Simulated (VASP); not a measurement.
A run of VASP 6.6.1:

File INCAR:

```
  ALGO = Normal
  EDIFF = 1E-6
  ENCUT = 500
  GGA = PE
  GGA_COMPAT = F
  ISIF = 2
  ISMEAR = 0
  LASPH = T
  LCHARG = T
  LELF = T
  LMAXMIX = 6
  LREAL = F
  LVHAR = T
  LWAVE = F
  NBANDS = 36
  NELM = 200
  PREC = Accurate
  SIGMA = 0.1
```

Contents of KPOINTS:

```
k-points
0
Gamma
  6 6 4
```

POSCAR

```
PrHRh3
1.0
    3.5242147169      0.0000000000      0.0000000000
    0.0000000000      3.5242147169      0.0000000000
    0.0000000000      0.0000000000      6.1387526395
Pr H Rh
1 1 3
Direct
    0.5000000000      0.5000000000      0.5000000000
    0.0000000000      0.0000000000      0.5000000000
    0.5000000000      0.5000000000      0.0000000000
    0.0000000000      0.0000000000      0.7979224083
    0.0000000000      0.0000000000      0.2020775917
```

Potentials or basis: VASP PAW PBE potentials, release 64 (Pr_3, H, Rh_pv), 4f in core.

Launch:

```sh
$ cat potpaw_PBE.64/Pr_3/POTCAR potpaw_PBE.64/H/POTCAR potpaw_PBE.64/Rh_pv/POTCAR > POTCAR
$ mpirun -np 1 vasp_std > vasp.out
```

Hardware: 1 thread of Intel(R) Xeon(R) Platinum 8488C (Sapphire Rapids), on a shared host.

Task: How long does it take, and how much memory?

Result: Run time: 64 s on 1 thread of Intel(R) Xeon(R) Platinum 8488C (Sapphire Rapids) (shared host), peak memory 0.22 GiB. Counts: scf iterations 14, k points 30.
